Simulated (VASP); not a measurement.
Wanted: the native input for a VASP 6.6.1 run.

* Task: single point
* Functional: PBE
* Dispersion: D3(BJ)
* Potentials or basis: VASP PAW PBE potentials, release 64 (Na_pv, S, Li_sv, Cl)
* Cutoff: 520 eV
* k mesh: 1 × 1 × 1, shifted
* Occupations: fermi-dirac, width 0.05 eV
* Spin: no spin polarisation
* Dipole correction: no
* Further INCAR settings: LREAL = Auto; ALGO = Normal; EDIFF = 1e-06; NBANDS = 76; ISYM = 0

The structure of Na2LiSCl lies in POSCAR:

```
Na2LiSCl
1.0
    7.4085490000      0.0137370000      0.1666930000
    0.0137370000      7.2540610000      0.1094660000
    0.1666930000      0.1094660000      7.7222800000
Na S Li Cl
8 4 4 4
Direct
    1.0246199775      0.9976527744      0.6567218443
    0.0601983262      0.6958778309      0.2294486082
    0.7008334709      0.7808069115     -0.0160717875
    0.2226028388      0.1222628521      0.2582438140
    0.7834449750      0.2813044505      0.9620993973
    0.4836917311      0.4637333837      0.7074550438
    0.3678929847      1.0294070099      0.7070232816
    0.6912498385      0.8150523117      0.4322996543
    0.2141891496      0.2929705664      0.5297382188
    0.7169491421      0.5242078373      0.2434421779
    0.2841441967      0.7737077664      0.4965137831
    0.7070269716      0.1537895382      0.6295551090
    0.6166096779      0.1990340286      0.3602182288
    0.1326266173      0.5366179155      0.7007474029
    0.9042983530      0.3606298519      0.4840837275
    0.3895593288      0.5201304358      0.3414276080
    0.5110532369      0.0665446935      0.0975681562
    0.8147861356      0.6356140373      0.7059478196
    0.0272830985      0.9888735514      0.0057931163
    0.2697147883      0.5178538759     -0.0033953650
```

One way to write it, as run:

INCAR

```
PREC     = Accurate       # precision mode
ENCUT    = 520            # plane-wave cutoff, eV
EDIFF    = 1E-6           # SCF threshold, eV
ISMEAR   = -1             # smearing method
SIGMA    = 0.05           # smearing width, eV
LREAL    = Auto         
LASPH    = T              # aspherical terms in the spheres
NELM     = 80             # most SCF steps
ALGO     = Normal         # electronic algorithm
ISIF     = 2              # what is computed and relaxed
LWAVE    = F              # write WAVECAR
LCHARG   = F              # write CHGCAR
GGA      = PE             # functional
IVDW     = 12             # dispersion correction
ISYM     = 0            
NBANDS   = 76             # bands
```

KPOINTS

```
Automatic mesh
0
Gamma
  1 1 1
  0.25 0.25 0.25
```

Potentials or basis: VASP PAW PBE potentials, release 64 (Na_pv, S, Li_sv, Cl).

Launch:

```console
$ cat potpaw_PBE.64/Na_pv/POTCAR potpaw_PBE.64/S/POTCAR potpaw_PBE.64/Li_sv/POTCAR potpaw_PBE.64/Cl/POTCAR > POTCAR
$ mpirun -np 1 vasp_std > vasp.out
```

Results of the run:

| Property | Result |
| --- | --- |
| Largest force | 0.905 eV/Å |
| Dispersion energy per atom | -0.231 eV |

Caveat: the k points lie up to 0.87 Å⁻¹ apart, too coarse for converged energies, forces and pressures; the atoms stand as in a frame of molecular dynamics.

Wall time 57 s on 1 thread of AMD EPYC 9R45 96-Core Processor (Zen 5), on a shared host, peak memory 0.42 GiB.
